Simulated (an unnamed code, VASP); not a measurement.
## WS2: VASP beside the unnamed code

```
CELL_PARAMETERS angstrom
3.12294 0.00000 0.00000
-1.56147 2.70455 0.00000
0.00000 0.00000 24.26000
ATOMIC_POSITIONS crystal
S 0.33333 0.66667 0.56009
S 0.33333 0.66667 0.68892
W 0.66667 0.33333 0.62456
```

Alike in both runs: task single point; functional LDA; k mesh 12 × 12 × 1; occupations gaussian, width 0.04 eV; no spin polarisation.

```csv
,VASP,unnamed code
version,VASP 6.6.1,unnamed code
potentials or method,"VASP PAW LDA potentials, release 64 (S, W_sv), cutoff 400 eV","scalar-relativistic, plane waves, PAW"
valence electrons in the cell,26,26
```

```csv
,VASP,unnamed code,unnamed code less VASP
gap on the k mesh at the Fermi level (eV),2.01,2.00,-0.011
least direct gap on the mesh (eV),2.01,2.00,-0.011
rms of the force components (eV/Å),0.022,0.022,-0.0003
```

LDA's correlation is that of Perdew and Zunger in VASP and of Perdew and Wang (1992) in the unnamed code. The unnamed code's warnings: xc potential rough in thin density.

Neither program's run includes spin-orbit coupling.

Time and hardware:

|  | VASP | unnamed code |
| --- | --- | --- |
| wall time | not given | 2.8 s |
| run on | 1 core | 2 threads |
| processor | Intel Xeon Platinum 8488C (Sapphire Rapids) | Intel Xeon 6975P-C (Granite Rapids) |
| launch command | `mpirun -np 1 vasp_std > vasp.out` | `dft run input.yaml --threads 2 --pin off --max-ram 5120MiB --backend cpu --events-out ev --progress --plain --runs-dir out` |

Each time is that of a single run on a host shared with other jobs, which can slow it. A run may also have computed things that aren't shown. The unnamed code was a development build. These times show the scale of the cost.
